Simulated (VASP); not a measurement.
MoS2: single point with LDA

Crystal: MoS2.

```
Mo S
1.0
     3.22746    0.00000    0.00000
    -1.61373    2.79507    0.00000
     0.00000    0.00000    6.31247
Mo S
1 2
Direct
  0.00000 0.00000 0.50000
  0.66667 0.33333 0.74468
  0.33333 0.66667 0.25532
```

```
Program             : VASP 6.6.1
Task                : single point
Functional          : LDA
Potentials or basis : VASP PAW LDA potentials, release 64 (Mo_sv, S)
Cutoff              : 520 eV
k mesh              : 9 × 9 × 4
Occupations         : fermi-dirac, width 0.05 eV
Spin                : no spin polarisation
```

```
Pressure               : -5.9 GPa
Largest force          : 0.133 eV/Å
Band gap on the k mesh : zero (bands 13 and 14 overlap by 0.97 eV)
```

Forces in eV/Å, atoms in the order of the input:
```
Mo   0.000  0.000  0.000
S    0.000  0.000 -0.133
S    0.000  0.000  0.133
```

Stress tensor (GPa, compression positive):
```
-6.96  0.00  0.00
 0.00 -6.96  0.00
 0.00  0.00 -3.66
```

Levels at points of the mesh, in eV from the Fermi level:
| k point | band 11 | band 12 | band 13 | band 14 | band 15 | band 16 |
| --- | --- | --- | --- | --- | --- | --- |
| (0.00, 0.00, 0.00) | -1.09 | -0.95 | -0.95 | -0.28 | -0.28 | 3.21 |
| (0.00, 0.00, 0.50) | -0.96 | -0.96 | -0.35 | -0.35 | -0.05 | 3.37 |

It took 24 s on 1 thread of Intel(R) Xeon(R) 6975P-C (Granite Rapids), with other jobs on the host, peak memory 0.17 GiB.

Caveat: the cell stands under tension.
